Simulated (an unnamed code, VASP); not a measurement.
# Two plane-wave programs on Cl

```
Cl
1.0
    12.00000    0.00000    0.00000
     0.00000   12.30000    0.00000
     0.00000    0.00000   12.60000
Cl
2
Direct
  0.50000 0.50000 0.42145
  0.50000 0.50000 0.57855
```

Alike in both runs: functional LDA; k mesh 1 × 1 × 1; occupations fermi-dirac, width 0.01 eV; no spin polarisation.

The unnamed code relaxed the structure, and its values are those at the end. VASP's run is a single point on that final structure, the one shown.

```csv
,VASP,unnamed code
version,VASP 6.6.1,unnamed code
potentials or method,"VASP PAW LDA potentials, release 64 (Cl)","plane waves (420 eV) with PAW (set soft_1), scalar-relativistic"
plane-wave cutoff (eV),400,420
valence electrons in the cell,14,14
```

|  | VASP | unnamed code | unnamed code less VASP |
| --- | --- | --- | --- |
| rms of the force components (eV/Å) | 0.096 | 0.000 | -0.0961 |

The unnamed code warns that its potentials were made for another functional, while VASP's fit it. LDA's correlation is that of Perdew and Zunger in VASP and of Perdew and Wang (1992) in the unnamed code.

Run times:

|  | unnamed code | VASP |
| --- | --- | --- |
| wall time | 2.8 s | not given |
| run on | 8 threads | 1 core |
| processor | Intel Xeon Platinum 8259CL (Skylake/Cascade Lake) | Intel Xeon 8481C |
| launch command | `dft run input.yaml --threads 8 --pin off --max-ram 16384MiB --backend cpu --events-out ev --progress --plain --runs-dir out` | `mpirun -np 1 vasp_gam > vasp.out` |

Each run was timed once on a shared host, so it is rough. The unnamed code's time covers its whole relaxation, of 4 steps. The unnamed code was a development build.
